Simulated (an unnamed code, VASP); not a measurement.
**GeSO: VASP beside the unnamed code**

Contents of INCAR:

```
SYSTEM = GeSO
ALGO = Normal ; DIPOL = 0.5 0.5 0.500
EDIFF = 1E-6 ; EDIFFG = -0.01
ENCUT = 520 ; GGA = PE
IBRION = 2 ; IDIPOL = 3
ISIF = 2 ; ISMEAR = 0
IVDW = 12 ; LASPH = .TRUE.
LCHARG = .FALSE. ; LDIPOL = .TRUE.
LREAL = .FALSE. ; LUSENCCL = .FALSE.
LWAVE = .FALSE. ; NELM = 100
NSW = 60 ; PREC = Accurate
SIGMA = 0.02
```

KPOINTS

```
k-points
0
G
  15 15 1
  0 0 0
```

The input POSCAR:

```
GeSO
1.0
    3.3298470147      0.0000000000      0.0000000000
   -1.6649235073      2.7464115290      0.0000000000
    0.0000000000      0.0000000000     32.0000000000
Ge O S
1 1 1
Direct
    0.0000000000      0.0000000000      0.5052485213
    0.3333333333      0.6666666667      0.5343907614
    0.6666666667      0.3333333333      0.4603607172
```

Input for the unnamed code:

```yaml
crystal:
  lattice:
    - [3.3298470147, 0.0, 0.0]
    - [-1.6649235073, 2.746411529, 0.0]
    - [0.0, 0.0, 32.0]
  atoms:
    - { symbol: Ge, position: [0.0, 0.0, 0.5052485213] }
    - { symbol: O, position: [0.3333333333, 0.6666666667, 0.5343907614] }
    - { symbol: S, position: [0.6666666667, 0.3333333333, 0.4603607172] }
  periodic: [true, true, false]
basis:
  ecutwfc: 420
kpoints:
  mp_grid: { grid: [15, 15, 1] }
  band_path:
    path:
      - [0, 0, 0]
      - [0.5, 0, 0]
      - [0.333333333333, 0.333333333333, 0]
      - [0, 0, 0]
    npoints: 8
hamiltonian:
  xc: pbe
  dispersion: d3bj
scf:
  occupations: { method: gaussian, width: 0.02 }
output:
  forces: true
  stress: true
  eigenvalues: true
relax:
  adjacent_minimum: "off"
  f_tol: 0.01
  max_steps: 40
```

Change from the starting cell: strain along x +0.050, atoms relaxed.

Alike in both runs: task relaxation of the atoms; functional PBE; dispersion D3(BJ); k mesh 15 × 15 × 1; occupations gaussian, width 0.02 eV; no spin polarisation.

```csv
,VASP,unnamed code
version,VASP 6.6.1,unnamed code
potentials or method,"VASP PAW PBE potentials, release 64 (Ge_d, O, S), cutoff 520 eV","scalar-relativistic, plane waves, PAW"
valence electrons in the cell,26,26
```

```tsv
	VASP	unnamed code	unnamed code less VASP
gap on the k mesh at the Fermi level, each at its own relaxed structure (eV)	0.65	0.64	-0.007
```

The unnamed code's warnings: stress scf threshold loose.
